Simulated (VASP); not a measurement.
Set up this calculation in VASP 6.6.1, as the native input.

| Property | Result |
| --- | --- |
| Task | relaxation of cell and atoms |
| Functional | LDA |
| Potentials or basis | VASP PAW LDA potentials, release 64 (Li_sv) |
| Cutoff | 600 eV |
| k mesh | 16 × 16 × 16 |
| Occupations | gaussian, width 0.1 eV |
| Spin | no spin polarisation |
| Dipole correction | no |
| Further INCAR settings | ALGO = Fast; EDIFF = 1e-06; IBRION = 2; EDIFFG = -0.005; NSW = 70; ISIF = 3 |

The structure of Li lies in POSCAR:

```
Li
1.0
    0.0000000000      2.1598522090      2.1598522090
    2.1598522090      0.0000000000      2.1598522090
    2.1598522090      2.1598522090      0.0000000000
Li
1
Direct
    0.0000000000      0.0000000000      0.0000000000
```

This isn't the form of Li at room conditions, which is bcc.

One way to write it, as run:

INCAR

```
  ALGO = Fast
  EDIFF = 1E-6
  EDIFFG = -0.005
  ENCUT = 600
  IBRION = 2
  ISIF = 3
  ISMEAR = 0
  LASPH = True
  LCHARG = False
  LREAL = False
  LWAVE = False
  NELM = 60
  NSW = 70
  PREC = Accurate
  SIGMA = 0.1
```

KPOINTS

```
k-points
0
Gamma
  16 16 16
```

Potentials or basis: VASP PAW LDA potentials, release 64 (Li_sv).

Command:

```sh
$ cat potpaw_LDA.64/Li_sv/POTCAR > POTCAR
$ mpirun -np 1 vasp_std > vasp.out
```

It gave:

```yaml
Relaxed_volume: 18.71 Å³/atom
Relaxed_cell: a = 2.980 Å, b = 2.980 Å, c = 2.980 Å, α = 60.00°, β = 60.00°, γ = 60.00°
Space_group_after_relaxing_to_0.1_Å: Fm-3m (No. 225)
Energy_gained_by_relaxing: 4.7 meV/atom
Ionic_steps: 5
Pressure_after_relaxing: 0.0 GPa
Band_gap_on_the_k_mesh: zero (an odd number of electrons rules out a gap without spin polarisation)
```

Caveat: the cutoff is under 1.25 times the usual one of these potentials, so pressure, stress and relaxed cells hold a basis-set (Pulay) error.

Run time: 33 s on 1 thread of Intel(R) Xeon(R) Platinum 8259CL CPU @ 2.50GHz (Skylake/Cascade Lake), with other jobs on the host, peak memory 0.13 GiB.
